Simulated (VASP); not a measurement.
# AlN in VASP: further runs

Runs on AlN. Level: PBE+D3(BJ). Tasks: single point.

All numbers are computed with VASP 6.6.1; they aren't measurements. Logs are shortened: lines on timing, memory, paths and dates and some standing lists are left out, and cuts for length are marked.

### 1 The cell of the first run

The cell holds a slab with vacuum, 2 atoms: a = 3.077 Å, b = 3.077 Å, c = 28.000 Å, α = 90.00°, β = 90.00°, γ = 120.00°.

### 2 Single point, PBE+D3(BJ)

INCAR reads:

```
SYSTEM = AlN
ALGO     = Normal         ! electronic algorithm
DIPOL    = 0.5 0.5 0.500
EDIFF    = 1E-6           ! SCF threshold, eV
ENCUT    = 520            ! plane-wave cutoff, eV
GGA      = PE             ! functional
GGA_COMPAT= .FALSE.      
IDIPOL   = 3            
ISIF     = 2              ! what is computed and relaxed
ISMEAR   = 0              ! smearing method
IVDW     = 12             ! dispersion correction
LASPH    = .TRUE.         ! aspherical terms in the spheres
LCHARG   = .FALSE.        ! write CHGCAR
LDIPOL   = .TRUE.       
LREAL    = .FALSE.        ! projectors in reciprocal space
LWAVE    = .FALSE.        ! write WAVECAR
NBANDS   = 11             ! bands
NELM     = 120            ! most SCF steps
NELMDL   = -8           
PREC     = Accurate       ! precision mode
SIGMA    = 0.02           ! smearing width, eV
```

KPOINTS reads:

```
k-points
0
G
  9 9 1
  0 0 0
```

POSCAR reads:

```
AlN
1.0
    3.0770000000      0.0000000000      0.0000000000
   -1.5385000000      2.6647601674      0.0000000000
    0.0000000000      0.0000000000     28.0000000000
Al N
1 1
Direct
    0.3333333333      0.6666666667      0.5000000000
    0.6666666667      0.3333333333      0.5000000000
```

Potentials or basis: VASP PAW PBE potentials, release 64 (Al, N).

The run is started by

```sh
$ cat potpaw_PBE.64/Al/POTCAR potpaw_PBE.64/N/POTCAR > POTCAR
$ mpirun -np 1 vasp_std > vasp.out
```

OUTCAR:

```text
SYSTEM = AlN
   EDIFF = 1E-6
   ENCUT = 520
   GGA = PE
   ISIF = 2
   ISMEAR = 0
   IVDW = 12
   LASPH = .TRUE.
   LREAL = .FALSE.
   NELM = 120
   NELMDL = -8
   PREC = Accurate
 IVDW          = 12

 ion  position               nearest neighbor table
   1  0.333  0.667  0.500-   2 1.78   2 1.78   2 1.78
   2  0.667  0.333  0.500-   1 1.78   1 1.78   1 1.78

  LATTYP: Found a hexagonal cell.
 ALAT       =     3.0770000000
 C/A-ratio  =     9.0997725057

  Lattice vectors:

 A1 = (   3.0770000000,   0.0000000000,   0.0000000000)
 A2 = (  -1.5385000000,   2.6647601674,   0.0000000000)
 A3 = (   0.0000000000,   0.0000000000,  28.0000000000)

Analysis of symmetry for initial positions (statically):
=====================================================================
 Subroutine PRICEL returns:
 Original cell was already a primitive cell.

 Routine SETGRP: Setting up the symmetry group for a
 hexagonal supercell.

 Subroutine GETGRP returns: Found 12 space group operations
 (whereof 12 operations were pure point group operations)
 out of a pool of 24 trial point group operations.

The static configuration has the point symmetry D_3h.

Analysis of symmetry for dynamics (positions and initial velocities):
=====================================================================
 Subroutine PRICEL returns:
 Original cell was already a primitive cell.

 Routine SETGRP: Setting up the symmetry group for a
 hexagonal supercell.

 Subroutine GETGRP returns: Found 12 space group operations
 (whereof 12 operations were pure point group operations)
 out of a pool of 24 trial point group operations.

The dynamic configuration has the point symmetry D_3h.

 Subroutine INISYM returns: Found 12 space group operations
 (whereof 12 operations are pure point group operations),
 and found     1 'primitive' translations

----------------------------------------------------------------------------------------

                                     Primitive cell

  volume of cell :     229.5851

  direct lattice vectors                    reciprocal lattice vectors
     3.077000000  0.000000000  0.000000000     0.324991875  0.187634147  0.000000000
    -1.538500000  2.664760167  0.000000000     0.000000000  0.375268293  0.000000000
     0.000000000  0.000000000 28.000000000     0.000000000  0.000000000  0.035714286

  length of vectors
     3.077000000  3.077000000 28.000000000     0.375268293  0.375268293  0.035714286

  position of ions in fractional coordinates (direct lattice)
     0.333333333  0.666666667  0.500000000
     0.666666667  0.333333333  0.500000000

  ion indices of the primitive-cell ions
   primitive index   ion index
                 1           1
                 2           2

----------------------------------------------------------------------------------------

 KPOINTS: k-points

Automatic generation of k-mesh.
 Grid dimensions read from file:
 generate k-points for:    9    9    1

 Generating k-lattice:

  Cartesian coordinates                     Fractional coordinates (reciprocal lattice)
     0.036110208  0.020848239  0.000000000     0.111111111  0.000000000  0.000000000
     0.000000000  0.041696477  0.000000000     0.000000000  0.111111111  0.000000000
     0.000000000  0.000000000  0.035714286     0.000000000  0.000000000  1.000000000

  Length of vectors
     0.041696477  0.041696477  0.035714286

  Shift w.r.t. Gamma in fractional coordinates (k-lattice)
     0.000000000  0.000000000  0.000000000

 Subroutine IBZKPT returns following result:
 ===========================================

 Found     12 irreducible k-points:

 Following reciprocal coordinates:
            Coordinates               Weight
  0.000000  0.000000  0.000000      1.000000
  0.111111  0.000000  0.000000      6.000000
  0.222222  0.000000  0.000000      6.000000
  0.333333  0.000000  0.000000      6.000000
  0.444444  0.000000  0.000000      6.000000
  0.111111  0.111111  0.000000      6.000000
  0.222222  0.111111  0.000000     12.000000
  0.333333  0.111111  0.000000     12.000000
  0.444444  0.111111  0.000000      6.000000
  0.222222  0.222222  0.000000      6.000000
  0.333333  0.222222  0.000000     12.000000
  0.333333  0.333333  0.000000      2.000000
   k-points           NKPTS =     12   k-points in BZ     NKDIM =     12   number of bands    NBANDS=     11
   number of dos      NEDOS =    301   number of ions     NIONS =      2
   total plane-waves  NPLWV = 120960
   dimension x,y,z NGX =    24 NGY =   24 NGZ =  210
   dimension x,y,z NGXF=    48 NGYF=   48 NGZF=  420
   ions per type =               1   1
   NGX,Y,Z   is equivalent  to a cutoff of  12.97, 12.97, 12.47 a.u.
   NGXF,Y,Z  is equivalent  to a cutoff of  25.93, 25.93, 24.94 a.u.
 SYSTEM =  AlN
   PREC   = accura    normal or accurate (medium, high low for compatibility)
   ISTART =      0    job   : 0-new  1-cont  2-samecut
   ICHARG =      2    charge: 1-file 2-atom 10-const
   ISPIN  =      1    spin polarized calculation?
   LNONCOLLINEAR =      F non collinear calculations
   LSORBIT =      F    spin-orbit coupling
   LASPH  =      T    aspherical Exc in radial PAW
   ENCUT  =  520.0 eV  38.22 Ry    6.18 a.u.   5.72  5.72 52.06*2*pi/ulx,y,z
   NELM   =    120;   NELMIN=  2; NELMDL= -8     # of ELM steps
   EDIFF  = 0.1E-05   stopping-criterion for ELM
   LREAL  =      F    real-space projection
   EDIFFG = 0.1E-04   stopping-criterion for IOM
   NSW    =      0    number of steps for IOM
   IBRION =     -1    ionic relax: 0-MD 1-quasi-New 2-CG
   NFREE  =      0    steps in history (QN), initial steepest desc. (CG)
   ISIF   =      2    stress and relaxation
   ISYM   =      2    0-nonsym 1-usesym 2-fastsym
   POTIM  = 0.5000    time-step for ionic-motion
   TEBEG  =    0.0;   TEEND  =   0.0 temperature during run
   PSTRESS=    0.0 pullay stress
   NELECT =       8.0000    total number of electrons
   NUPDOWN=      -1.0000    fix difference up-down
   EMIN   =  10.00;   EMAX   =-10.00  energy-range for DOS
   EFERMI =   0.00;   METHOD = LEGACY
   ISMEAR =     0;   SIGMA  =   0.02  broadening in eV -4-tet -1-fermi 0-gaus
   EFERMI_NEDOS =   21; number of points for ismear=-14 and -15
   IALGO  =     38    algorithm
   IMIX   =      4    mixing-type and parameters
     AMIX     =   0.40;   BMIX     =  1.00
[... 6 lines left out ...]
   LHFCALC =     F    Hartree Fock is set to
   AEXX    =    0.0000 exact exchange contribution
   IVDW    =    12    specifies the selected vdW correction
   LEPSILON=     F    determine dielectric tensor
   LRPA    =     F    only Hartree local field effects (RPA)
 non-spin polarized calculation
 Gauss-broadening in eV      SIGMA  =   0.02
  energy-cutoff  :      520.00
  volume of cell :      229.59
 maximum number of plane-waves:      6204
 NGX is ok and might be reduce to    24
   NGX = 11   NGY = 11   NGZ =105

 dipolmoment           0.000000      0.000000      0.000000 electrons x Angstroem

 number of electron       7.9999997 magnetization

 dipolmoment           0.000000      0.000000     -0.000000 electrons x Angstroem

 Free energy of the ion-electron system (eV)
  ---------------------------------------------------
  ext. energy  EPLUGINS =         0.00000000
  ---------------------------------------------------
  free energy    TOTEN  =       -13.83979543 eV

  energy without entropy =      -13.83979543  energy(sigma->0) =      -13.83979543

 E-fermi :  -4.1513     XC(G=0):  -1.5211

 val. band max:       -4.2999713023   @ k =   0.3333   0.3333   0.0000
 cond. band min:      -1.2598343703   @ k =   0.0000   0.0000   0.0000
 fundamental gap:      3.0401369320
 Fermi energy:        -4.1512651057

 k-point     1 :       0.0000    0.0000    0.0000
  band No.  band energies     occupation
      1     -18.1075      2.00000
      2      -6.6504      2.00000
      3      -4.9579      2.00000
      4      -4.9579      2.00000
      5      -1.2598      0.00000
      6       0.5901      0.00000
      7       1.0113      0.00000
      8       1.3882      0.00000
      9       1.3893      0.00000
     10       2.2643      0.00000
     11       2.3103      0.00000

 k-point     2 :       0.1111    0.0000    0.0000
  band No.  band energies     occupation
      1     -17.9685      2.00000
      2      -6.4761      2.00000
      3      -5.6021      2.00000
      4      -5.0550      2.00000
      5      -0.8416      0.00000
      6       0.8010      0.00000
      7       1.2784      0.00000
      8       1.6337      0.00000
      9       1.6772      0.00000
     10       2.5286      0.00000
     11       2.5622      0.00000

 k-point     3 :       0.2222    0.0000    0.0000
  band No.  band energies     occupation
      1     -17.5856      2.00000
      2      -6.9279      2.00000
      3      -5.9829      2.00000
      4      -5.2867      2.00000
      5       0.0678      0.00000
      6       1.3376      0.00000
      7       2.0671      0.00000
      8       2.3520      0.00000
      9       2.4822      0.00000
     10       3.1261      0.00000
     11       3.3691      0.00000

 k-point     4 :       0.3333    0.0000    0.0000
  band No.  band energies     occupation
      1     -17.0786      2.00000
      2      -8.2371      2.00000
      3      -5.5289      2.00000
      4      -5.2882      2.00000
      5       1.1876      0.00000
      6       1.6270      0.00000
      7       3.3445      0.00000
      8       3.4737      0.00000
      9       3.6267      0.00000
     10       4.0507      0.00000
     11       4.2541      0.00000

 k-point     5 :       0.4444    0.0000    0.0000
  band No.  band energies     occupation
      1     -16.6869      2.00000
      2      -9.0686      2.00000
      3      -5.6767      2.00000
      4      -4.6997      2.00000
      5       1.2494      0.00000
      6       2.0370      0.00000
      7       4.0514      0.00000
      8       4.9524      0.00000
      9       5.2032      0.00000
     10       5.5531      0.00000
     11       5.5934      0.00000
[... 43 lines left out ...]
 k-point     9 :       0.4444    0.1111    0.0000
  band No.  band energies     occupation
      1     -16.5841      2.00000
      2      -9.0479      2.00000
      3      -6.1588      2.00000
      4      -4.5422      2.00000
      5       1.3006      0.00000
      6       2.6434      0.00000
      7       4.3402      0.00000
      8       5.3594      0.00000
      9       5.9798      0.00000
     10       6.4921      0.00000
     11       6.5003      0.00000

 k-point    10 :       0.2222    0.2222    0.0000
  band No.  band energies     occupation
      1     -16.8379      2.00000
      2      -8.2721      2.00000
      3      -6.4780      2.00000
      4      -4.9423      2.00000
      5       1.7566      0.00000
      6       2.0787      0.00000
      7       4.1541      0.00000
      8       4.1901      0.00000
      9       4.5392      0.00000
     10       4.7574      0.00000
     11       4.8910      0.00000

 k-point    11 :       0.3333    0.2222    0.0000
  band No.  band energies     occupation
      1     -16.5292      2.00000
      2      -8.6089      2.00000
      3      -7.0559      2.00000
      4      -4.4674      2.00000
      5       1.6899      0.00000
      6       3.3550      0.00000
      7       4.7063      0.00000
      8       4.8474      0.00000
      9       5.9541      0.00000
     10       6.0058      0.00000
     11       6.2362      0.00000

 k-point    12 :       0.3333    0.3333    0.0000
  band No.  band energies     occupation
      1     -16.4221      2.00000
      2      -8.1004      2.00000
      3      -7.9680      2.00000
      4      -4.3000      2.00000
      5       1.9388      0.00000
      6       4.0951      0.00000
      7       4.1210      0.00000
      8       5.1096      0.00000
      9       6.5612      0.00000
     10       7.4010      0.00000
     11       7.8757      0.00000

------------------------ aborting loop because EDIFF is reached ----------------------------------------

 vacuum level on the upper side and lower side of the slab       (xc-potential included)        -0.010        -0.010

 Edisp (eV)   -0.19064

 E8    (eV) :    -0.0784

  FORCE on cell =-STRESS in cart. coord.  units (eV):
  Direction    XX          YY          ZZ          XY          YZ          ZX
  --------------------------------------------------------------------------------------
  -------------------------------------------------------------------------------------
  Total       1.62900     1.62900    -0.01181     0.00000    -0.00000    -0.00000
  in kB      11.36811    11.36811    -0.08242     0.00000    -0.00000    -0.00000
  external pressure =        7.55 kB  Pullay stress =        0.00 kB

 VOLUME and BASIS-vectors are now :
 -----------------------------------------------------------------------------
  energy-cutoff  :      520.00
  volume of cell :      229.59
      direct lattice vectors                 reciprocal lattice vectors
     3.077000000  0.000000000  0.000000000     0.324991875  0.187634147  0.000000000
    -1.538500000  2.664760167  0.000000000     0.000000000  0.375268293  0.000000000
     0.000000000  0.000000000 28.000000000     0.000000000  0.000000000  0.035714286

 POSITION                                       TOTAL-FORCE (eV/Angst)
 -----------------------------------------------------------------------------------
     -0.00000      1.77651     14.00000         0.000000      0.000000      0.000000
      1.53850      0.88825     14.00000        -0.000000      0.000000      0.000000
 -----------------------------------------------------------------------------------
    total drift:                               -0.000001      0.000000      0.000000

  FREE ENERGIE OF THE ION-ELECTRON SYSTEM (eV)
  ---------------------------------------------------
  free  energy   TOTEN  =       -14.0304314342 eV

  energy  without entropy=      -14.0304314342  energy(sigma->0) =      -14.03043143

 vacuum level on the upper side and lower side of the slab         1.013         1.013
```

It took 1.9 min on 1 thread of Intel Xeon 8259CL, shared host; peak memory 0.34 GiB.

Results:

* Free energy: -14.0304 eV
* Band gap on the k mesh: 3.04 eV (least direct gap 3.70 eV)
* Dispersion energy per atom: -0.095 eV

### 3 Single point, PBE+D3(BJ)

This run uses another cell than the first one.

INCAR reads:

```
SYSTEM = AlN
ALGO = Normal
DIPOL = 0.5 0.5 0.500
EDIFF = 1E-6
ENCUT = 520
GGA = PE
GGA_COMPAT = .False.
IDIPOL = 3
ISIF = 2
ISMEAR = 0
IVDW = 12
LASPH = .True.
LCHARG = .True.
LDIPOL = .True.
LELF = .True.
LREAL = .False.
LVACPOTAV = .True.
LVHAR = .True.
LWAVE = .False.
NBANDS = 11
NELM = 120
NELMDL = -8
PREC = Accurate
SIGMA = 0.02
```

KPOINTS reads:

```
k-points
0
Gamma
  9 9 1
  0 0 0
```

POSCAR reads:

```
AlN
1.0
    3.1270000000      0.0000000000      0.0000000000
   -1.5635000000      2.7080614376      0.0000000000
    0.0000000000      0.0000000000     28.0000000000
Al N
1 1
Direct
    0.3333333333      0.6666666667      0.5000000000
    0.6666666667      0.3333333333      0.5000000000
```

Potentials or basis: VASP PAW PBE potentials, release 64 (Al, N).

The run is started by

```sh
$ cat potpaw_PBE.64/Al/POTCAR potpaw_PBE.64/N/POTCAR > POTCAR
$ mpirun -np 1 vasp_std > vasp.out
```

It took 1.9 min on 1 thread of Intel Xeon 8259CL, shared host; peak memory 0.35 GiB.

The run converged. Its results:

- Free energy: -14.0530 eV
- Band gap on the k mesh: 2.91 eV (least direct gap 3.62 eV)
- Dispersion energy per atom: -0.092 eV

Levels at points of the mesh, in eV from the valence-band top:
```
           k point  band 2  band 3  band 4  band 5  band 6  band 7
(0.00, 0.00, 0.00)   -2.26   -0.72   -0.72    2.91    4.87    5.29
```

### 4 Single point, PBE+D3(BJ)

This run uses another cell than the first one.

INCAR reads:

```
SYSTEM = AlN
ALGO     = Normal         ! electronic algorithm
DIPOL    = 0.5 0.5 0.500
EDIFF    = 1E-6           ! SCF threshold, eV
ENCUT    = 520            ! plane-wave cutoff, eV
GGA      = PE             ! functional
GGA_COMPAT= .False.      
IDIPOL   = 3            
ISIF     = 2              ! what is computed and relaxed
ISMEAR   = 0              ! smearing method
IVDW     = 12             ! dispersion correction
LASPH    = .True.         ! aspherical terms in the spheres
LCHARG   = .False.        ! write CHGCAR
LDIPOL   = .True.       
LREAL    = .False.        ! projectors in reciprocal space
LWAVE    = .False.        ! write WAVECAR
NBANDS   = 11             ! bands
NELM     = 120            ! most SCF steps
NELMDL   = -8           
PREC     = Accurate       ! precision mode
SIGMA    = 0.02           ! smearing width, eV
```

KPOINTS is that of step 3.

POSCAR reads:

```
AlN
1.0
    2.9770000000      0.0000000000      0.0000000000
   -1.4885000000      2.5781576271      0.0000000000
    0.0000000000      0.0000000000     28.0000000000
Al N
1 1
Direct
    0.3333333333      0.6666666667      0.5000000000
    0.6666666667      0.3333333333      0.5000000000
```

The run is started by

```sh
$ cat potpaw_PBE.64/Al/POTCAR potpaw_PBE.64/N/POTCAR > POTCAR
$ mpirun -np 1 vasp_std > vasp.out
```

Run time: 65 s. Hardware: 1 thread of Intel Xeon 8481C, shared host; peak memory 0.34 GiB.

Results (log left out):

```
Free energy                : -13.7827 eV
Band gap on the k mesh     : 3.26 eV (least direct gap 3.78 eV)
Dispersion energy per atom : -0.102 eV
```

Levels at points of the mesh, in eV from the valence-band top:
| k point | band 1 | band 2 | band 3 | band 4 | band 5 | band 6 | band 7 | band 8 | band 9 |
| --- | --- | --- | --- | --- | --- | --- | --- | --- | --- |
| (0.00, 0.00, 0.00) | -14.07 | -2.55 | -0.52 | -0.52 | 3.26 | 4.93 | 5.34 | 5.71 | 5.77 |

### 5 Single point, PBE+D3(BJ)

This run uses another cell than the first one.

INCAR reads:

```
SYSTEM = AlN
PREC     = Accurate       ! precision mode
ENCUT    = 520            ! plane-wave cutoff, eV
EDIFF    = 1E-6           ! SCF threshold, eV
ISMEAR   = 0              ! smearing method
SIGMA    = 0.02           ! smearing width, eV
LREAL    = .False.        ! projectors in reciprocal space
LASPH    = .True.         ! aspherical terms in the spheres
NELM     = 120            ! most SCF steps
ALGO     = Normal         ! electronic algorithm
ISIF     = 2              ! what is computed and relaxed
LWAVE    = .False.        ! write WAVECAR
LCHARG   = .True.         ! write CHGCAR
LDIPOL   = .True.       
IDIPOL   = 3            
DIPOL    = 0.5 0.5 0.500
GGA      = PE             ! functional
IVDW     = 12             ! dispersion correction
LELF     = .True.         ! ELF
LVHAR    = .True.       
LVACPOTAV= .True.       
NBANDS   = 11             ! bands
GGA_COMPAT= .False.      
NELMDL   = -8
```

KPOINTS reads:

```
regular mesh
0
Gamma
  9 9 1
  0 0 0
```

POSCAR reads:

```
AlN
1.0
    3.2780000000      0.0000000000      0.0000000000
   -1.6390000000      2.8388312736      0.0000000000
    0.0000000000      0.0000000000     28.0000000000
Al N
1 1
Direct
    0.3333333333      0.6666666667      0.5000000000
    0.6666666667      0.3333333333      0.5000000000
```

The run is started by

```sh
$ cat potpaw_PBE.64/Al/POTCAR potpaw_PBE.64/N/POTCAR > POTCAR
$ mpirun -np 1 vasp_std > vasp.out
```

It took 1.9 min on 1 thread of Intel Xeon 8481C, shared host; peak memory 0.34 GiB.

The run converged. Its results:

| Property | Result |
| --- | --- |
| Free energy | -13.8098 eV |
| Band gap on the k mesh | 2.38 eV (least direct gap 3.24 eV) |
| Dispersion energy per atom | -0.083 eV |

Levels at points of the mesh, in eV from the valence-band top:
```csv
k point,band 1,band 2,band 3,band 4,band 5,band 6,band 7,band 8
"(0.00, 0.00, 0.00)",-13.33,-2.00,-0.86,-0.86,2.38,4.78,5.20,5.48
```

### 6 Summary

| cell | gap on the mesh (eV) |
| --- | --- |
| a = 3.077, b = 3.077, c = 28.000 Å, angles 90.0, 90.0, 120.0°, 2 atoms | 3.04 |
| a = 3.127, b = 3.127, c = 28.000 Å, angles 90.0, 90.0, 120.0°, 2 atoms | 2.91 |
| a = 2.977, b = 2.977, c = 28.000 Å, angles 90.0, 90.0, 120.0°, 2 atoms | 3.26 |
| a = 3.278, b = 3.278, c = 28.000 Å, angles 90.0, 90.0, 120.0°, 2 atoms | 2.38 |

Alike in all rows: task single point; level PBE+D3(BJ); potentials or basis VASP PAW PBE potentials, release 64 (Al, N); no spin polarisation; k mesh 9 × 9 × 1; cutoff (eV) 520; smearing gaussian 0.02 eV.

Total energies depend on the potentials used, so only differences within one code and one set of settings carry meaning.
